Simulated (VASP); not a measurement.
# CoCuBr3 (Pm-3m) in VASP: a series of runs

CoCuBr3 is run at these levels: PBE; tasks: single point.

All numbers are computed with VASP 6.6.1; they aren't measurements. Logs are shortened: lines on timing, memory, paths and dates and some standing lists are left out, and cuts for length are marked.

## Step 1: The cell of the first run

Symmetry: Pm-3m, No. 221, cubic system. The conventional cell has a = 4.732 Å, b = 4.732 Å, c = 4.732 Å, α = 90.00°, β = 90.00°, γ = 90.00°. Co (site symmetry m-3m) has 12 Br at 3.35 Å and 8 Cu at 4.10 Å within 4.4 Å. Cu (site symmetry m-3m) has 6 Br at 2.37 Å within 3.1 Å. Within 3.1 Å of Br (site symmetry 4/mmm) lie 2 Cu at 2.37 Å.

## Step 2: Single point, PBE, collinear spin, ferromagnetic start

INCAR reads:

```
PREC = Accurate
ENCUT = 520
EDIFF = 1E-6
ISMEAR = 0
SIGMA = 0.1
LREAL = F
LASPH = T
NELM = 150
ALGO = Normal
ISIF = 2
LWAVE = F
LCHARG = F
ISPIN = 2
MAGMOM = 3 1 0 0 0
LORBIT = 11
LMAXMIX = 4
GGA = PE
NBANDS = 32
```

KPOINTS reads:

```
Automatic mesh
0
Gamma
  4 4 4
```

POSCAR reads:

```
CoCuBr3
1.0
    4.7317967199      0.0000000000      0.0000000000
    0.0000000000      4.7317967199      0.0000000000
    0.0000000000      0.0000000000      4.7317967199
Co Cu Br
1 1 3
Direct
    0.0000000000      0.0000000000      0.0000000000
    0.5000000000      0.5000000000      0.5000000000
    0.0000000000      0.5000000000      0.5000000000
    0.5000000000      0.0000000000      0.5000000000
    0.5000000000      0.5000000000      0.0000000000
```

Potentials or basis: VASP PAW PBE potentials, release 64 (Co, Cu, Br).

Run with:

```sh
$ cat potpaw_PBE.64/Co/POTCAR potpaw_PBE.64/Cu/POTCAR potpaw_PBE.64/Br/POTCAR > POTCAR
$ mpirun -np 1 vasp_std > vasp.out
```

OUTCAR:

```text
PREC = Accurate
   ENCUT = 520
   EDIFF = 1E-6
   ISMEAR = 0
   LREAL = F
   LASPH = T
   NELM = 150
   ISIF = 2
   ISPIN = 2
   LORBIT = 11
   GGA = PE

 ion  position               nearest neighbor table
   1  0.000  0.000  0.000-
   2  0.500  0.500  0.500-   3 2.37   4 2.37   5 2.37   5 2.37   4 2.37   3 2.37
   3  0.000  0.500  0.500-   2 2.37   2 2.37
   4  0.500  0.000  0.500-   2 2.37   2 2.37
   5  0.500  0.500  0.000-   2 2.37   2 2.37

  LATTYP: Found a simple cubic cell.
 ALAT       =     4.7317967199

  Lattice vectors:

 A1 = (   4.7317967199,   0.0000000000,   0.0000000000)
 A2 = (   0.0000000000,   4.7317967199,   0.0000000000)
 A3 = (   0.0000000000,   0.0000000000,   4.7317967199)

Analysis of symmetry for initial positions (statically):
=====================================================================
 Subroutine PRICEL returns:
 Original cell was already a primitive cell.

 Routine SETGRP: Setting up the symmetry group for a
 simple cubic supercell.

 Subroutine GETGRP returns: Found 48 space group operations
 (whereof 48 operations were pure point group operations)
 out of a pool of 48 trial point group operations.

The static configuration has the point symmetry O_h .

Analysis of symmetry for dynamics (positions and initial velocities):
=====================================================================
 Subroutine PRICEL returns:
 Original cell was already a primitive cell.

 Routine SETGRP: Setting up the symmetry group for a
 simple cubic supercell.

 Subroutine GETGRP returns: Found 48 space group operations
 (whereof 48 operations were pure point group operations)
 out of a pool of 48 trial point group operations.

The dynamic configuration has the point symmetry O_h .

Analysis of structural, dynamic, and magnetic symmetry:
=====================================================================
 Subroutine PRICEL returns:
 Original cell was already a primitive cell.

 Routine SETGRP: Setting up the symmetry group for a
 simple cubic supercell.

 Subroutine GETGRP returns: Found 48 space group operations
 (whereof 48 operations were pure point group operations)
 out of a pool of 48 trial point group operations.

The overall configuration has the point symmetry O_h .

 Subroutine INISYM returns: Found 48 space group operations
 (whereof 48 operations are pure point group operations),
 and found     1 'primitive' translations

----------------------------------------------------------------------------------------

                                     Primitive cell

  volume of cell :     105.9445

  direct lattice vectors                    reciprocal lattice vectors
     4.731796720  0.000000000  0.000000000     0.211336213  0.000000000  0.000000000
     0.000000000  4.731796720  0.000000000     0.000000000  0.211336213  0.000000000
     0.000000000  0.000000000  4.731796720     0.000000000  0.000000000  0.211336213

  length of vectors
     4.731796720  4.731796720  4.731796720     0.211336213  0.211336213  0.211336213

  position of ions in fractional coordinates (direct lattice)
     0.000000000  0.000000000  0.000000000
     0.500000000  0.500000000  0.500000000
     0.000000000  0.500000000  0.500000000
     0.500000000  0.000000000  0.500000000
     0.500000000  0.500000000  0.000000000

  ion indices of the primitive-cell ions
   primitive index   ion index
                 1           1
                 2           2
                 3           3
                 4           4
                 5           5

----------------------------------------------------------------------------------------

 KPOINTS: Automatic mesh

Automatic generation of k-mesh.
 Grid dimensions read from file:
 generate k-points for:    4    4    4

 Generating k-lattice:

  Cartesian coordinates                     Fractional coordinates (reciprocal lattice)
     0.052834053  0.000000000  0.000000000     0.250000000  0.000000000  0.000000000
     0.000000000  0.052834053  0.000000000     0.000000000  0.250000000  0.000000000
     0.000000000  0.000000000  0.052834053     0.000000000  0.000000000  0.250000000

  Length of vectors
     0.052834053  0.052834053  0.052834053

  Shift w.r.t. Gamma in fractional coordinates (k-lattice)
     0.000000000  0.000000000  0.000000000

 Subroutine IBZKPT returns following result:
 ===========================================

 Found     10 irreducible k-points:

 Following reciprocal coordinates:
            Coordinates               Weight
  0.000000  0.000000  0.000000      1.000000
  0.250000  0.000000  0.000000      6.000000
  0.500000  0.000000  0.000000      3.000000
  0.250000  0.250000  0.000000     12.000000
  0.500000  0.250000  0.000000     12.000000
  0.500000  0.500000  0.000000      3.000000
  0.250000  0.250000  0.250000      8.000000
  0.500000  0.250000  0.250000     12.000000
  0.500000  0.500000  0.250000      6.000000
  0.500000  0.500000  0.500000      1.000000
   k-points           NKPTS =     10   k-points in BZ     NKDIM =     10   number of bands    NBANDS=     32
   number of dos      NEDOS =    301   number of ions     NIONS =      5
   total plane-waves  NPLWV =  46656
   dimension x,y,z NGX =    36 NGY =   36 NGZ =   36
   dimension x,y,z NGXF=    72 NGYF=   72 NGZF=   72
   ions per type =               1   1   3
   NGX,Y,Z   is equivalent  to a cutoff of  12.65, 12.65, 12.65 a.u.
   NGXF,Y,Z  is equivalent  to a cutoff of  25.30, 25.30, 25.30 a.u.
 SYSTEM =  unknown system
   PREC   = accura    normal or accurate (medium, high low for compatibility)
   ISTART =      0    job   : 0-new  1-cont  2-samecut
   ICHARG =      2    charge: 1-file 2-atom 10-const
   ISPIN  =      2    spin polarized calculation?
   LNONCOLLINEAR =      F non collinear calculations
   LSORBIT =      F    spin-orbit coupling
   LASPH  =      T    aspherical Exc in radial PAW
   ENCUT  =  520.0 eV  38.22 Ry    6.18 a.u.   8.80  8.80  8.80*2*pi/ulx,y,z
   NELM   =    150;   NELMIN=  2; NELMDL= -5     # of ELM steps
   EDIFF  = 0.1E-05   stopping-criterion for ELM
   LREAL  =      F    real-space projection
   EDIFFG = 0.1E-04   stopping-criterion for IOM
   NSW    =      0    number of steps for IOM
   IBRION =     -1    ionic relax: 0-MD 1-quasi-New 2-CG
   NFREE  =      0    steps in history (QN), initial steepest desc. (CG)
   ISIF   =      2    stress and relaxation
   ISYM   =      2    0-nonsym 1-usesym 2-fastsym
   POTIM  = 0.5000    time-step for ionic-motion
   TEBEG  =    0.0;   TEEND  =   0.0 temperature during run
   PSTRESS=    0.0 pullay stress
   NELECT =      41.0000    total number of electrons
   NUPDOWN=      -1.0000    fix difference up-down
   EMIN   =  10.00;   EMAX   =-10.00  energy-range for DOS
   EFERMI =   0.00;   METHOD = LEGACY
   ISMEAR =     0;   SIGMA  =   0.10  broadening in eV -4-tet -1-fermi 0-gaus
   EFERMI_NEDOS =   21; number of points for ismear=-14 and -15
   IALGO  =     38    algorithm
   IMIX   =      4    mixing-type and parameters
     AMIX     =   0.40;   BMIX     =  1.00
     AMIX_MAG =   1.60;   BMIX_MAG =  1.00
  volume/ion in A,a.u.               =      21.19       142.99
  Fermi-wavevector in a.u.,A,eV,Ry     =   1.193008  2.254458 19.364739  1.423268
  Thomas-Fermi vector in A             =   2.329033
   LORBIT       =     11    0 simple, 1 ext, 2 COOP (PROOUT), +10 PAW based schemes
   GGA     = PE    functional components
   LHFCALC =     F    Hartree Fock is set to
   AEXX    =    0.0000 exact exchange contribution
   IVDW    =     0    specifies the selected vdW correction
   LEPSILON=     F    determine dielectric tensor
   LRPA    =     F    only Hartree local field effects (RPA)
 spin polarized calculation
 Gauss-broadening in eV      SIGMA  =   0.10
  energy-cutoff  :      520.00
  volume of cell :      105.94
 maximum number of plane-waves:      2897
 NGX is ok and might be reduce to    36

 number of electron      41.0000023 magnetization       2.4967318

 Free energy of the ion-electron system (eV)
  ---------------------------------------------------
  ext. energy  EPLUGINS =         0.00000000
  ---------------------------------------------------
  free energy    TOTEN  =       -12.90460648 eV

  energy without entropy =      -12.86221304  energy(sigma->0) =      -12.88340976

 E-fermi :   4.1910     XC(G=0):  -9.8650

 val. band max:        4.1767414313   @ k =   0.5000   0.5000   0.0000
 cond. band min:       4.2155146143   @ k =   0.5000   0.2500   0.2500
 fundamental gap:      0.0387731830
 Fermi energy:         4.1910369732

 spin component 1

 k-point     1 :       0.0000    0.0000    0.0000
  band No.  band energies     occupation
      1     -12.2617      1.00000
      2     -10.5638      1.00000
      3     -10.5638      1.00000
      4      -1.4628      1.00000
      5      -1.4628      1.00000
      6      -1.4628      1.00000
[... 339 lines left out ...]
     31      14.0829      0.00000
     32      14.0829      0.00000
 Fermi energy:         4.1910369732

 spin component 2

 k-point     1 :       0.0000    0.0000    0.0000
  band No.  band energies     occupation
      1     -12.2213      1.00000
      2     -10.5188      1.00000
      3     -10.5188      1.00000
      4      -1.4295      1.00000
      5      -1.4295      1.00000
      6      -1.4295      1.00000
[... 339 lines left out ...]
     31      14.3121      0.00000
     32      14.3197      0.00000

------------------------ aborting loop because EDIFF is reached ----------------------------------------

  FORCE on cell =-STRESS in cart. coord.  units (eV):
  Direction    XX          YY          ZZ          XY          YZ          ZX
  --------------------------------------------------------------------------------------
  -------------------------------------------------------------------------------------
  Total        6.9365232      6.9365232      6.9365232      0.0000000      0.0000000     -0.0000000
  in kB      104.8996856    104.8996856    104.8996856      0.0000000      0.0000000     -0.0000000
  external PRESSURE =     104.8996856 kB  Pullay stress =       0.0000000 kB

 VOLUME and BASIS-vectors are now :
 -----------------------------------------------------------------------------
  energy-cutoff  :      520.00
  volume of cell :      105.94
      direct lattice vectors                 reciprocal lattice vectors
     4.731796720  0.000000000  0.000000000     0.211336213  0.000000000  0.000000000
     0.000000000  4.731796720  0.000000000     0.000000000  0.211336213  0.000000000
     0.000000000  0.000000000  4.731796720     0.000000000  0.000000000  0.211336213

 POSITION                                       TOTAL-FORCE (eV/Angst)
 -----------------------------------------------------------------------------------
      0.00000      0.00000      0.00000         0.000000      0.000000      0.000000
      2.36590      2.36590      2.36590         0.000000      0.000000      0.000000
      0.00000      2.36590      2.36590         0.000000      0.000000      0.000000
      2.36590      0.00000      2.36590         0.000000      0.000000      0.000000
      2.36590      2.36590      0.00000         0.000000      0.000000      0.000000
 -----------------------------------------------------------------------------------
    total drift:                                0.000000      0.000000      0.000000

  FREE ENERGIE OF THE ION-ELECTRON SYSTEM (eV)
  ---------------------------------------------------
  free  energy   TOTEN  =       -12.9046064828 eV

  energy  without entropy=      -12.8622130384  energy(sigma->0) =      -12.88340976

 total charge

# of ion       s       p       d       tot
------------------------------------------
    1        0.158   0.065   7.243   7.466
    2        0.380   0.430   9.257  10.066
    3        1.626   3.246   0.043   4.915
    4        1.626   3.246   0.043   4.915
    5        1.626   3.246   0.043   4.915
--------------------------------------------------
tot          5.415  10.233  16.629  32.278

 magnetization (x)

# of ion       s       p       d       tot
------------------------------------------
    1        0.017   0.005   2.224   2.246
    2       -0.000   0.001   0.026   0.027
    3        0.002   0.041   0.000   0.043
    4        0.002   0.041   0.000   0.043
    5        0.002   0.041   0.000   0.043
--------------------------------------------------
tot          0.024   0.129   2.251   2.403
```

Run time: 50 s. Hardware: 1 thread of Intel Xeon 6975P-C (Granite Rapids), shared host; peak memory 0.26 GiB.

What came out:

- Free energy: -12.9046 eV
- Pressure: 10.5 GPa
- Net moment: 2.50 μB per cell
- Site moments: Co +2.25; Cu +0.03; Br +0.04 μB
- Valence electrons inside the program's atomic spheres: Co 7.47; Cu 10.07; Br 4.92

Caveat: the cell stands under pressure; semilocal functionals often make such compounds metallic where correlation or magnetic order opens a gap, which also shifts bond lengths.

## Step 3: Single point, PBE, collinear spin, ferromagnetic start

This run uses another cell than the first one, of 25.27 Å³/atom.

INCAR reads:

```
SYSTEM = CoCuBr3
PREC     = Accurate       ! precision mode
ENCUT    = 520            ! plane-wave cutoff, eV
EDIFF    = 1E-6           ! SCF threshold, eV
ISMEAR   = 0              ! smearing method
SIGMA    = 0.1            ! smearing width, eV
LREAL    = .FALSE.        ! projectors in reciprocal space
LASPH    = .TRUE.         ! aspherical terms in the spheres
NELM     = 150            ! most SCF steps
ALGO     = Normal         ! electronic algorithm
ISIF     = 2              ! what is computed and relaxed
LWAVE    = .FALSE.        ! write WAVECAR
LCHARG   = .FALSE.        ! write CHGCAR
ISPIN    = 2              ! spin polarisation
MAGMOM   = 2.56 0 0 0 0   ! initial moments
LORBIT   = 11             ! projections on sites
LMAXMIX  = 4              ! l up to which the mixer works
GGA      = PE             ! functional
NBANDS   = 32             ! bands
```

KPOINTS reads:

```
regular mesh
0
G
  4 4 4
  0 0 0
```

Edit POSCAR of step 2 so:

```diff
@@ -2,5 +2,5 @@
 1.0
-    4.7317967199      0.0000000000      0.0000000000
-    0.0000000000      4.7317967199      0.0000000000
-    0.0000000000      0.0000000000      4.7317967199
+    5.0181779657      0.0000000000      0.0000000000
+    0.0000000000      5.0181779657      0.0000000000
+    0.0000000000      0.0000000000      5.0181779657
 Co Cu Br
```

Potentials or basis: VASP PAW PBE potentials, release 64 (Co, Cu, Br).

Run with:

```sh
$ cat potpaw_PBE.64/Co/POTCAR potpaw_PBE.64/Cu/POTCAR potpaw_PBE.64/Br/POTCAR > POTCAR
$ mpirun -np 1 vasp_std > vasp.out
```

Run time: 81 s. Hardware: 1 thread of Intel Xeon 6975P-C (Granite Rapids), shared host; peak memory 0.31 GiB.

The run converged. Its results:

```
Free energy                                           : -13.4861 eV
Pressure                                              : 0.2 GPa
Net moment                                            : 2.49 μB per cell
Site moments                                          : Co +2.27; Cu +0.02; Br +0.03 μB
Valence electrons inside the program's atomic spheres : Co 7.42; Cu 9.84; Br 4.85
```

Levels at points of the mesh, in eV from the Fermi level:
Spin up:
```
           k point  band 20  band 21  band 22  band 23  band 24  band 25
(0.00, 0.00, 0.00)    -1.44    -1.44    -1.44    -0.71     1.64     6.35
(0.50, 0.00, 0.00)    -1.37    -1.37    -1.27     1.25     3.35     4.98
(0.50, 0.50, 0.00)    -1.24    -0.75     0.74     1.13     4.26     5.14
(0.50, 0.50, 0.50)    -0.81    -0.50     0.76     0.76     5.57     5.57
```
Spin down:
```tsv
k point	band 15	band 16	band 17	band 18	band 19	band 20	band 21	band 22	band 23	band 24
(0.00, 0.00, 0.00)	-1.40	-1.40	-1.40	-0.93	-0.93	-0.20	-0.04	-0.04	-0.04	1.66
(0.50, 0.00, 0.00)	-1.34	-1.34	-1.24	-0.87	-0.63	-0.03	0.20	0.20	1.80	3.55
(0.50, 0.50, 0.00)	-1.38	-1.12	-0.83	-0.49	0.00	0.21	0.21	0.78	1.72	4.58
(0.50, 0.50, 0.50)	-0.77	-0.77	-0.77	-0.02	-0.02	-0.02	0.08	0.80	0.80	5.61
```

Caveat: semilocal functionals often make such compounds metallic where correlation or magnetic order opens a gap, which also shifts bond lengths.
